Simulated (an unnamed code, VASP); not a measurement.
Two plane-wave programs on Pt3Cl

File INCAR:

```
PREC     = Accurate       # precision mode
ENCUT    = 600            # plane-wave cutoff, eV
EDIFF    = 1E-7           # SCF threshold, eV
ISMEAR   = 0              # smearing method
SIGMA    = 0.1            # smearing width, eV
LREAL    = F              # projectors in reciprocal space
LASPH    = T              # aspherical terms in the spheres
NELM     = 80             # most SCF steps
ALGO     = Normal         # electronic algorithm
ISIF     = 3              # what is computed and relaxed
LWAVE    = F              # write WAVECAR
LCHARG   = F              # write CHGCAR
GGA      = PE             # functional
IBRION   = 2              # ionic algorithm
NSW      = 100            # ionic steps
EDIFFG   = -0.01          # ionic threshold
```

KPOINTS

```
Automatic mesh
0
Gamma
  6 6 10
```

Contents of POSCAR:

```
Pt3Cl
1.0
    6.6793394859      0.0000000000      0.0000000000
   -3.3396697429      5.7844776753      0.0000000000
    0.0000000000      0.0000000000      3.6415246374
Pt Cl
6 2
Direct
    0.8331238632      0.6662477264      0.2500000000
    0.1668761368      0.8331238632      0.7500000000
    0.3337522736      0.1668761368      0.2500000000
    0.1668761368      0.3337522736      0.7500000000
    0.8331238632      0.1668761368      0.2500000000
    0.6662477264      0.8331238632      0.7500000000
    0.3333333333      0.6666666667      0.2500000000
    0.6666666667      0.3333333333      0.7500000000
```

Input for the unnamed code:

```yaml
crystal:
  lattice:
    - [6.6793394859, 0.0, 0.0]
    - [-3.3396697429, 5.7844776753, 0.0]
    - [0.0, 0.0, 3.6415246374]
  atoms:
    - { symbol: Pt, position: [0.8331238632, 0.6662477264, 0.25] }
    - { symbol: Pt, position: [0.1668761368, 0.8331238632, 0.75] }
    - { symbol: Pt, position: [0.3337522736, 0.1668761368, 0.25] }
    - { symbol: Pt, position: [0.1668761368, 0.3337522736, 0.75] }
    - { symbol: Pt, position: [0.8331238632, 0.1668761368, 0.25] }
    - { symbol: Pt, position: [0.6662477264, 0.8331238632, 0.75] }
    - { symbol: Cl, position: [0.3333333333, 0.6666666667, 0.25] }
    - { symbol: Cl, position: [0.6666666667, 0.3333333333, 0.75] }
basis:
  ecutwfc: 420
kpoints:
  mp_grid: { grid: [6, 6, 10] }
hamiltonian:
  xc: pbe
scf:
  occupations: { method: gaussian, width: 0.1 }
output:
  forces: true
  stress: true
  eigenvalues: true
  write_density: true
  write_potential: true
  elf: true
  volumetric_format: npy
relax:
  adjacent_minimum: "off"
  f_tol: 0.01
  max_steps: 80
  cell: { stress_tol: 0.05 }
```

Alike in both runs: task relaxation of cell and atoms; functional PBE; k mesh 6 × 6 × 10; occupations gaussian, width 0.1 eV; no spin polarisation.

|  | VASP | unnamed code |
| --- | --- | --- |
| version | VASP 6.6.1 | unnamed code |
| potentials or method | VASP PAW PBE potentials, release 64 (Pt, Cl) | scalar-relativistic, plane waves, PAW |
| plane-wave cutoff (eV) | 600 | 420 |
| valence electrons in the cell | 74 | 122 |

```csv
,VASP,unnamed code,unnamed code less VASP
"gap on the k mesh at the Fermi level, each at its own relaxed structure (eV)",none,none,-
relaxed volume (Å³/atom),17.56,17.57,+0.009
relaxed length of the cell vector where the two differ most in proportion (Å),3.623,3.627,+0.0042
```

A gap of «none» marks a metal or a gap that the smearing closes. VASP's potentials hold 74 valence electrons a cell and the unnamed code's 122, so a difference there can come from the potentials and not from the codes.

Neither program's run includes spin-orbit coupling.

Time and hardware:

- unnamed code: 133 s of wall time on 1 thread of an Arm Neoverse V2, started by `dft run input.yaml --threads 1 --pin off --max-ram 2560MiB --backend cpu --events-out ev --progress --plain --runs-dir out`.

Each time is that of a single run on a host shared with other jobs, which can slow it. The unnamed code's time covers its whole relaxation, of 5 steps. The unnamed code was a development build.
